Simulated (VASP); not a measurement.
# Si31C32 (a cell with a defect) in VASP: a series of runs

Si31C32 (a cell with a defect) is run at these levels: PBEsol; tasks: relaxation of the atoms.

All numbers are computed with VASP 6.6.1; they aren't measurements. Logs are shortened: lines on timing, memory, paths and dates and some standing lists are left out, and cuts for length are marked.

## Step 1: The cell of the first run

The cell holds a defect, 63 atoms: a = 8.714 Å, b = 8.714 Å, c = 8.714 Å, α = 90.00°, β = 90.00°, γ = 90.00°.

## Step 2: Relaxation of the atoms, PBEsol

Contents of INCAR:

```
PREC = Accurate
ENCUT = 520
EDIFF = 1E-7
ISMEAR = -1
SIGMA = 0.05
LREAL = Auto
LASPH = True
NELM = 120
ALGO = Normal
ISIF = 2
LWAVE = False
LCHARG = False
GGA = PS
IBRION = 2
NSW = 100
EDIFFG = -0.03
NELECT = 250.0
ISYM = -1
GGA_COMPAT = False
NELMIN = 4
```

Contents of KPOINTS:

```
explicit points
1
Reciprocal
  0.25000000   0.25000000   0.25000000 1
```

Contents of POSCAR:

```
Si31C32
1.0
    8.7137060000      0.0000000000      0.0000000000
    0.0000000000      8.7137060000      0.0000000000
    0.0000000000      0.0000000000      8.7137060000
Si C
31 32
Direct
    0.9983030000      0.0029520000      0.0015420000
    0.0004390000      0.9984370000      0.5052010000
    0.9976880000      0.5010110000      0.9991740000
    0.0034050000      0.5006910000      0.5004920000
    0.5037010000      0.0015150000      0.0046240000
    0.4996250000      0.9968120000      0.4978600000
    0.5022470000      0.4964160000      0.9975030000
    0.2507360000      0.2515880000      0.0000250000
    0.2475240000      0.2483980000      0.5021600000
    0.2524140000      0.7492720000      0.0009400000
    0.2488570000      0.7515460000      0.4964040000
    0.7525800000      0.2500420000      0.9978960000
    0.7519460000      0.2504970000      0.4979540000
    0.7496090000      0.7495460000      0.9964600000
    0.7540190000      0.7508940000      0.4992960000
    0.2505520000      0.9952040000      0.2565870000
    0.2498420000      0.0009340000      0.7466590000
    0.2517260000      0.5020910000      0.2470900000
    0.2478980000      0.4973200000      0.7473560000
    0.7498540000      0.9985110000      0.2547350000
    0.7483770000      0.0033680000      0.7481070000
    0.7500790000      0.4990470000      0.2521410000
    0.7489120000      0.5038460000      0.7537840000
    0.0027110000      0.2534990000      0.2514630000
    0.0011280000      0.2519640000      0.7500890000
    0.9971590000      0.7509350000      0.2544470000
    0.0000160000      0.7489280000      0.7472310000
    0.4984930000      0.2515330000      0.2455480000
    0.4983920000      0.2521020000      0.7504430000
    0.4997560000      0.7475260000      0.2471520000
    0.5022820000      0.7485470000      0.7473180000
    0.1246830000      0.1231600000      0.1235360000
    0.1252330000      0.1262910000      0.6256310000
    0.1238530000      0.6249530000      0.1259760000
    0.1239370000      0.6238930000      0.6279330000
    0.6246960000      0.1288810000      0.1237960000
    0.6255140000      0.1233700000      0.6274610000
    0.6276190000      0.6257240000      0.1300820000
    0.6234850000      0.6218790000      0.6229760000
    0.3762470000      0.3783990000      0.1241340000
    0.3739830000      0.3726340000      0.6222470000
    0.3772530000      0.8718860000      0.1274560000
    0.3748570000      0.8738480000      0.6244670000
    0.8724520000      0.3723470000      0.1263260000
    0.8755620000      0.3743560000      0.6256360000
    0.8722200000      0.8755720000      0.1274750000
    0.8755880000      0.8723690000      0.6245630000
    0.3713160000      0.1218760000      0.3778040000
    0.3714140000      0.1254640000      0.8783540000
    0.3739690000      0.6226020000      0.3791300000
    0.3789230000      0.6270980000      0.8762380000
    0.8761610000      0.1252640000      0.3769750000
    0.8743340000      0.1215770000      0.8761020000
    0.8775140000      0.6250360000      0.3741700000
    0.8748790000      0.6278390000      0.8785710000
    0.1260830000      0.3739650000      0.3751000000
    0.1276040000      0.3749530000      0.8724000000
    0.1268810000      0.8768730000      0.3759770000
    0.1238850000      0.8749970000      0.8756090000
    0.6238610000      0.3758490000      0.3747890000
    0.6239110000      0.3761320000      0.8803830000
    0.6313690000      0.8714830000      0.3728380000
    0.6237890000      0.8743220000      0.8735460000
```

Potentials or basis: VASP PAW PBE potentials, release 64 (Si, C).

Started as:

```bash
$ cat potpaw_PBE.64/Si/POTCAR potpaw_PBE.64/C/POTCAR > POTCAR
$ mpirun -np 1 vasp_std > vasp.out
```

OUTCAR:

```text
PREC = Accurate
   ENCUT = 520
   EDIFF = 1E-7
   ISMEAR = -1
   LREAL = Auto
   LASPH = True
   NELM = 120
   ISIF = 2
   GGA = PS
   IBRION = 2
   NSW = 100
   EDIFFG = -0.03
   NELECT = 250.0
   ISYM = -1
   NELMIN = 4

 ion  position               nearest neighbor table
   1  0.998  0.003  0.002-  53 1.85  32 1.85  46 1.91  59 1.91  12 3.04  25 3.08  24 3.08   8 3.09
                            20 3.09  14 3.09  21 3.10  26 3.11  17 3.12  16 3.13  10 3.13  27 3.13
   2  0.000  0.998  0.505-  47 1.86  33 1.88  58 1.90  52 1.91  17 3.02  27 3.03  15 3.04  21 3.05
                            11 3.05   9 3.06  26 3.07  25 3.07  16 3.07  13 3.08  20 3.09  24 3.14
   3  0.998  0.501  0.999-  55 1.86  34 1.90  44 1.92  57 1.93  23 3.04  12 3.06  14 3.06  25 3.07
                            24 3.08  27 3.08  22 3.08  18 3.09  19 3.09   8 3.10  10 3.10  26 3.11
   4  0.003  0.501  0.500-  35 1.87  56 1.89  54 1.89  45 1.91  19 3.03  27 3.05  24 3.06  11 3.06
                            26 3.06   9 3.06  25 3.07  15 3.08  13 3.09  22 3.09  18 3.09  23 3.13
   5  0.504  0.002  0.005-  36 1.85  63 1.90  42 1.91  49 1.93  28 3.03  20 3.06  30 3.06  12 3.07
                            14 3.07  21 3.09   8 3.10  10 3.10  29 3.11  16 3.11  31 3.14
   6  0.500  0.997  0.498-  48 1.88  43 1.88  37 1.92  62 1.92  16 3.02  20 3.04  11 3.06  31 3.07
                            17 3.07  21 3.08  30 3.08  15 3.08   9 3.10  13 3.12  28 3.12  29 3.13
   7  0.502  0.496  0.998-  61 1.81  40 1.87  51 1.89  38 1.95  23 3.02  29 3.03  28 3.04   8 3.06
                            12 3.06  18 3.08  14 3.08  30 3.09  31 3.10  22 3.10  10 3.10  19 3.11
   8  0.251  0.252  0.000-  49 1.85  57 1.88  40 1.89  32 1.90  28 3.04   7 3.06  29 3.06  18 3.07
                            19 3.07  24 3.08  25 3.08   1 3.09   3 3.10   5 3.10  17 3.11
   9  0.248  0.248  0.502-  33 1.85  41 1.87  56 1.88  48 1.88  17 3.03  19 3.04  25 3.05  24 3.05
[... 63 lines left out ...]
  50  0.374  0.623  0.379-  11 1.87  18 1.89  30 1.93
  51  0.379  0.627  0.876-  10 1.88  31 1.88   7 1.89  19 1.96
  52  0.876  0.125  0.377-  13 1.86  20 1.89   2 1.91  24 1.91
  53  0.874  0.122  0.876-   1 1.85  12 1.87  21 1.87  25 1.93
  54  0.878  0.625  0.374-  26 1.84  15 1.88  22 1.89   4 1.89
  55  0.875  0.628  0.879-  14 1.84   3 1.86  23 1.89  27 1.90
  56  0.126  0.374  0.375-  24 1.85   9 1.88   4 1.89  18 1.92
  57  0.128  0.375  0.872-  19 1.85  25 1.87   8 1.88   3 1.93
  58  0.127  0.877  0.376-  16 1.82  11 1.85  26 1.90   2 1.90
  59  0.124  0.875  0.876-  27 1.90   1 1.91  10 1.91  17 1.92
  60  0.624  0.376  0.375-  22 1.87  13 1.89  28 1.91
  61  0.624  0.376  0.880-   7 1.81  12 1.87  23 1.91  29 1.91
  62  0.631  0.871  0.373-  20 1.83  15 1.86  30 1.92   6 1.92
  63  0.624  0.874  0.874-  14 1.88  31 1.88   5 1.90  21 1.91

IMPORTANT INFORMATION: All symmetrisations will be switched off!
NOSYMM: (Re-)initialisation of all symmetry stuff for point group C_1.

----------------------------------------------------------------------------------------

                                     Primitive cell

  volume of cell :     661.6201

  direct lattice vectors                    reciprocal lattice vectors
     8.713706000  0.000000000  0.000000000     0.114761733  0.000000000  0.000000000
     0.000000000  8.713706000  0.000000000     0.000000000  0.114761733  0.000000000
     0.000000000  0.000000000  8.713706000     0.000000000  0.000000000  0.114761733

  length of vectors
     8.713706000  8.713706000  8.713706000     0.114761733  0.114761733  0.114761733

  position of ions in fractional coordinates (direct lattice)
     0.998303000  0.002952000  0.001542000
     0.000439000  0.998437000  0.505201000
     0.997688000  0.501011000  0.999174000
     0.003405000  0.500691000  0.500492000
     0.503701000  0.001515000  0.004624000
     0.499625000  0.996812000  0.497860000
[... 55 lines left out ...]
     0.631369000  0.871483000  0.372838000
     0.623789000  0.874322000  0.873546000

[... 48 lines left out ...]
   IMIX   =      4    mixing-type and parameters
     AMIX     =   0.40;   BMIX     =  1.00
     AMIX_MAG =   1.60;   BMIX_MAG =  1.00
  volume/ion in A,a.u.               =      10.50        70.87
  Fermi-wavevector in a.u.,A,eV,Ry     =   1.183546  2.236578 19.058795  1.400782
  Thomas-Fermi vector in A             =   2.319779
   LORBIT       =      0    0 simple, 1 ext, 2 COOP (PROOUT), +10 PAW based schemes
   GGA     = PS    functional components
   LHFCALC =     F    Hartree Fock is set to
   AEXX    =    0.0000 exact exchange contribution
   IVDW    =     0    specifies the selected vdW correction
   LEPSILON=     F    determine dielectric tensor
   LRPA    =     F    only Hartree local field effects (RPA)
 conjugate gradient relaxation of ions
 non-spin polarized calculation
  energy-cutoff  :      520.00
  volume of cell :      661.62
 maximum number of plane-waves:     17779
 NGX is ok and might be reduce to    64

--------------------------------------- Ionic step        1  -------------------------------------------

 number of electron     249.9999993 magnetization

 Free energy of the ion-electron system (eV)
  ---------------------------------------------------
  ext. energy  EPLUGINS =         0.00000000
  ---------------------------------------------------
  free energy    TOTEN  =      -509.33687031 eV

  energy without entropy =     -509.21345280  energy(sigma->0) =     -509.27516155

------------------------ aborting loop because EDIFF is reached ----------------------------------------

  FORCE on cell =-STRESS in cart. coord.  units (eV):
  Direction    XX          YY          ZZ          XY          YZ          ZX
  --------------------------------------------------------------------------------------
  -------------------------------------------------------------------------------------
  Total      -21.9394951    -22.4954967    -24.2703398     -3.3628251     -0.3315278      0.4730538
  in kB      -53.1286161    -54.4750278    -58.7729827     -8.1434071     -0.8028267      1.1455457
  external PRESSURE =     -55.4588756 kB  Pullay stress =       0.0000000 kB
[... 272 lines left out ...]
  FREE ENERGIE OF THE ION-ELECTRON SYSTEM (eV)
  ---------------------------------------------------
  free  energy   TOTEN  =      -510.7698585205 eV

  energy  without entropy=     -510.6754968169  energy(sigma->0) =     -510.72267767

[... ionic steps 4 to 13 ...]

--------------------------------------- Ionic step       14  -------------------------------------------

 number of electron     249.9999971 magnetization

------------------------ aborting loop because EDIFF is reached ----------------------------------------
[... 189 lines left out ...]
--------------------------------------- Ionic step       16  -------------------------------------------

 number of electron     249.9999971 magnetization

 Free energy of the ion-electron system (eV)
  ---------------------------------------------------
  ext. energy  EPLUGINS =         0.00000000
  ---------------------------------------------------
  free energy    TOTEN  =      -511.28731498 eV

  energy without entropy =     -511.23728248  energy(sigma->0) =     -511.26229873

 E-fermi :   7.5496     XC(G=0): -11.3632

 val. band max:        7.3760573607   @ k =   0.2500   0.2500   0.2500
 cond. band min:       7.6868441167   @ k =   0.2500   0.2500   0.2500
 fundamental gap:      0.3107867560
 Fermi energy:         7.5495899705

 k-point     1 :       0.2500    0.2500    0.2500
  band No.  band energies     occupation
      1      -7.3410      2.00000
      2      -6.5864      2.00000
      3      -6.5857      2.00000
      4      -6.4449      2.00000
      5      -5.8227      2.00000
      6      -5.8219      2.00000
[... 129 lines left out ...]
    136      12.0079      0.00000
    137      12.0392      0.00000
 [bands above 137 left out]

------------------------ aborting loop because EDIFF is reached ----------------------------------------

  FORCE on cell =-STRESS in cart. coord.  units (eV):
  Direction    XX          YY          ZZ          XY          YZ          ZX
  --------------------------------------------------------------------------------------
  -------------------------------------------------------------------------------------
  Total      -16.9086132    -16.9200526    -16.8887433     -1.4582546     -1.4867306     -1.4839583
  in kB      -40.9458475    -40.9735489    -40.8977305     -3.5313050     -3.6002625     -3.5935489
  external PRESSURE =     -40.9390423 kB  Pullay stress =       0.0000000 kB
[... 78 lines left out ...]
  FREE ENERGIE OF THE ION-ELECTRON SYSTEM (eV)
  ---------------------------------------------------
  free  energy   TOTEN  =      -511.2873149770 eV

  energy  without entropy=     -511.2372824822  energy(sigma->0) =     -511.26229873

 reached required accuracy - stopping structural energy minimisation
```

Wall time 31 min (1 thread of Intel Xeon Platinum 8488C (Sapphire Rapids), shared host); peak memory 0.78 GiB.

What came out:

* Free energy: -511.2873 eV
* Energy gained by relaxing: 31.0 meV/atom
* Ionic steps: 16
* Largest force after relaxing: 0.024 eV/Å

Forces on the atoms (eV/Å):
```
Si  -0.002  0.007  0.005
Si   0.003  0.003  0.001
Si   0.001 -0.005  0.003
Si   0.003 -0.005 -0.001
Si   0.003  0.009  0.002
Si  -0.007  0.000 -0.010
Si   0.002 -0.005  0.004
Si   0.003 -0.001 -0.008
Si  -0.002 -0.002 -0.001
Si   0.007 -0.007  0.007
Si   0.004 -0.009 -0.009
Si  -0.008  0.005  0.010
Si   0.004  0.004  0.003
Si   0.001 -0.001  0.003
Si   0.003  0.002  0.002
Si  -0.003 -0.008 -0.003
Si  -0.003  0.013 -0.008
Si   0.001 -0.006 -0.004
Si   0.009 -0.005 -0.007
Si  -0.002  0.009  0.003
Si  -0.002  0.003  0.003
Si  -0.009 -0.002 -0.005
Si   0.003 -0.004  0.006
Si  -0.006  0.001 -0.001
Si   0.008  0.004 -0.003
Si   0.000 -0.002  0.001
Si  -0.005  0.001 -0.001
Si  -0.005  0.004 -0.009
Si   0.000  0.004 -0.004
Si   0.002 -0.014  0.000
Si  -0.002  0.005  0.002
C    0.001  0.001 -0.003
C    0.009 -0.001  0.001
C    0.002  0.001  0.007
C   -0.008  0.001  0.004
C   -0.002 -0.004 -0.001
C    0.000 -0.010  0.003
C   -0.001  0.000 -0.001
C    0.014  0.011  0.017
C   -0.002  0.001 -0.012
C    0.002  0.013 -0.014
C    0.000 -0.007  0.005
C    0.001  0.000  0.000
C   -0.005 -0.003 -0.001
C   -0.002  0.002  0.004
C   -0.006 -0.001  0.006
C    0.010  0.001  0.005
C   -0.002 -0.019  0.004
C   -0.004  0.002 -0.008
C    0.001 -0.008  0.005
C    0.003  0.001  0.000
C   -0.006 -0.007  0.004
C   -0.001  0.005 -0.002
C    0.008  0.003  0.006
C    0.005  0.011  0.003
C   -0.008  0.001  0.000
C   -0.001 -0.001 -0.003
C    0.000 -0.007  0.003
C    0.004  0.001 -0.009
C   -0.017  0.004 -0.003
C   -0.001  0.005 -0.001
C    0.001  0.004  0.002
C    0.005  0.002  0.001
```

The path:
| step | energy change (eV) | largest force (eV/Å) | pressure (GPa) |
| --- | --- | --- | --- |
| 1 | 0.0000 | 2.3833 | -5.55 |
| 2 | -1.0718 | 1.7958 | -5.07 |
| 3 | -1.4330 | 1.1892 | -5.51 |
| 4 | -1.6841 | 0.7924 | -5.15 |
| 5 | -1.7005 | 0.6686 | -5.03 |
| 6 | -1.8459 | 0.3732 | -4.64 |
| 7 | -1.8463 | 0.3848 | -4.61 |
| 8 | -1.9132 | 0.2214 | -4.38 |
| 9 | -1.9153 | 0.2496 | -4.32 |
| 10 | -1.9447 | 0.1187 | -4.15 |
| 11 | -1.9448 | 0.1227 | -4.15 |
| 12 | -1.9491 | 0.0542 | -4.09 |
| 13 | -1.9493 | 0.0586 | -4.10 |
| 14 | -1.9501 | 0.0321 | -4.09 |
| 15 | -1.9501 | 0.0340 | -4.10 |
| 16 | -1.9504 | 0.0241 | -4.09 |

Final structure:
```
CELL_PARAMETERS angstrom
8.71371 0.00000 0.00000
0.00000 8.71371 0.00000
0.00000 0.00000 8.71371
ATOMIC_POSITIONS crystal
Si 0.00015 0.99974 0.00030
Si 0.99973 0.99938 0.50081
Si 0.99978 0.50030 0.99994
Si 0.00045 0.49975 0.50021
Si 0.50068 0.99937 0.99998
Si 0.50010 0.00018 0.50030
Si 0.50003 0.49972 0.00066
Si 0.24995 0.24958 0.00054
Si 0.24892 0.24856 0.49744
Si 0.24902 0.74972 0.00061
Si 0.24968 0.75031 0.50449
Si 0.75014 0.24866 0.00058
Si 0.75061 0.24927 0.50444
Si 0.75035 0.74992 0.99994
Si 0.75207 0.75176 0.49470
Si 0.25001 0.99997 0.25016
Si 0.24903 0.99999 0.75035
Si 0.24900 0.49684 0.24923
Si 0.24959 0.50387 0.75083
Si 0.75011 0.00001 0.24919
Si 0.75033 0.99937 0.75050
Si 0.75064 0.50391 0.24984
Si 0.75207 0.49424 0.75223
Si 0.00028 0.24959 0.25015
Si 0.00038 0.24865 0.75026
Si 0.00049 0.74971 0.24919
Si 0.99979 0.74991 0.75050
Si 0.49730 0.24862 0.24922
Si 0.50424 0.24922 0.75088
Si 0.50422 0.75033 0.24983
Si 0.49460 0.75174 0.75229
C 0.12512 0.12474 0.12535
C 0.12418 0.12381 0.62573
C 0.12430 0.62508 0.12443
C 0.12436 0.62533 0.62584
C 0.62554 0.12390 0.12446
C 0.62572 0.12400 0.62591
C 0.62568 0.62535 0.12452
C 0.64324 0.64295 0.64337
C 0.37508 0.37466 0.12475
C 0.36176 0.36131 0.63942
C 0.37395 0.87526 0.12475
C 0.37489 0.87614 0.62579
C 0.87563 0.37361 0.12478
C 0.87647 0.37451 0.62571
C 0.87531 0.87487 0.12492
C 0.87509 0.87473 0.62664
C 0.37508 0.12424 0.37524
C 0.37394 0.12417 0.87587
C 0.36185 0.63877 0.36205
C 0.37483 0.62521 0.87662
C 0.87557 0.12423 0.37411
C 0.87525 0.12437 0.87541
C 0.87643 0.62526 0.37498
C 0.87514 0.62602 0.87531
C 0.12449 0.37466 0.37527
C 0.12457 0.37355 0.87581
C 0.12462 0.87524 0.37413
C 0.12474 0.87483 0.87549
C 0.63919 0.36150 0.36209
C 0.62557 0.37449 0.87665
C 0.62554 0.87612 0.37504
C 0.62647 0.87475 0.87535
```

Caveat: the cell carries a net charge on a neutralising background, which shifts energy and pressure; the cell is charged against a uniform background, so pressure and absolute levels hang on convention; the PAW data sets were made with another functional, which shifts forces and pressure a little.

(Part 1 of 2 ends here.)
